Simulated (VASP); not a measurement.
Crystal: InAs.

```
CELL_PARAMETERS angstrom
0.00000 3.05356 3.05356
3.05356 0.00000 3.05356
3.05356 3.05356 0.00000
ATOMIC_POSITIONS crystal
In 0.25000 0.25000 0.25000
As 0.00000 0.00000 0.00000
```

| Quantity | Value |
| --- | --- |
| Program | VASP 6.6.1 |
| Task | relaxation of cell and atoms |
| Functional | LDA |
| Potentials or basis | VASP PAW LDA potentials, release 64 (In_d, As) |
| Cutoff | 600 eV |
| k mesh | 12 × 12 × 12 |
| Occupations | gaussian, width 0.1 eV |
| Spin | no spin polarisation |

At the start: pressure -2.1 GPa; volume 28.47 Å³/atom.

Where does the relaxation end?

Over 6 steps the energy falls by 6.9 meV/atom and the volume is 27.44 Å³/atom (-3.6 %); space group F-43m (No. 216, to 0.1 Å) before and after.

Step by step:
```csv
step,energy change (eV),largest force (eV/Å),pressure (GPa),volume (Å³)
1,0.0000,0.0000,-2.06,56.94
2,-0.0109,0.0000,1.03,53.98
3,-0.0137,0.0000,-0.01,54.87
4,-0.0137,0.0000,0.04,54.83
5,-0.0137,0.0000,-0.02,54.89
6,-0.0137,0.0000,0.00,54.87
```

Final structure:
```cif
data_structure
_symmetry_space_group_name_H-M 'P 1'
_symmetry_Int_Tables_number 1
_cell_length_a 4.2653
_cell_length_b 4.2653
_cell_length_c 4.2653
_cell_angle_alpha 60.000
_cell_angle_beta 60.000
_cell_angle_gamma 60.000
_cell_volume 54.87
loop_
_atom_site_label
_atom_site_type_symbol
_atom_site_fract_x
_atom_site_fract_y
_atom_site_fract_z
_atom_site_occupancy
In1 In 0.25000 0.25000 0.25000 1
As1 As 0.00000 0.00000 0.00000 1
```

Timing: the LDA cell relaxation behind this (2 atoms in its input) took 2.8 min (wall time) on one MPI rank of Intel Xeon Platinum 8124M (Skylake/Cascade Lake). Launch command: `mpirun -np 1 vasp_std > vasp.out`. The host was shared, so the time is rough.
